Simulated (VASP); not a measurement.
A run of VASP 6.6.1 is set up as follows.

The input INCAR:

```
SYSTEM = CaO
ALGO = Normal ; EDIFF = 1E-6
ENCUT = 600 ; GGA = PE
GGA_COMPAT = .False. ; ISIF = 2
ISMEAR = 0 ; LASPH = .True.
LCHARG = .False. ; LREAL = .False.
LWAVE = .False. ; NBANDS = 24
NELM = 120 ; PREC = Accurate
SIGMA = 0.1
```

The input KPOINTS:

```
k-points
0
Gamma
  6 6 4
  0 0 0
```

The input POSCAR:

```
CaO
1.0
    3.4158420709      0.0000000000      0.0000000000
    0.0000000000      3.4158420709      0.0000000000
    0.0000000000      0.0000000000      4.8307302037
Ca O
2 2
Direct
    0.0000000000      0.0000000000      0.0000000000
    0.5000000000      0.5000000000      0.5000000000
    0.5000000000      0.5000000000      0.0000000000
    0.0000000000      0.0000000000      0.5000000000
```

Potentials or basis: VASP PAW PBE potentials, release 64 (Ca_sv, O).

Launch:

```sh
$ cat potpaw_PBE.64/Ca_sv/POTCAR potpaw_PBE.64/O/POTCAR > POTCAR
$ mpirun -np 1 vasp_std > vasp.out
```

Question: What does it give for the pressure?

Answer: 0.5 GPa.

Question: Estimate the band gap on the k mesh.

Answer: 3.64 eV.

A k mesh can miss the band edges.

The PBE single point behind this (4 atoms in its input) took 69 s of wall time on one MPI rank of Intel Xeon 8481C. The host was shared with other jobs, which can slow a run.
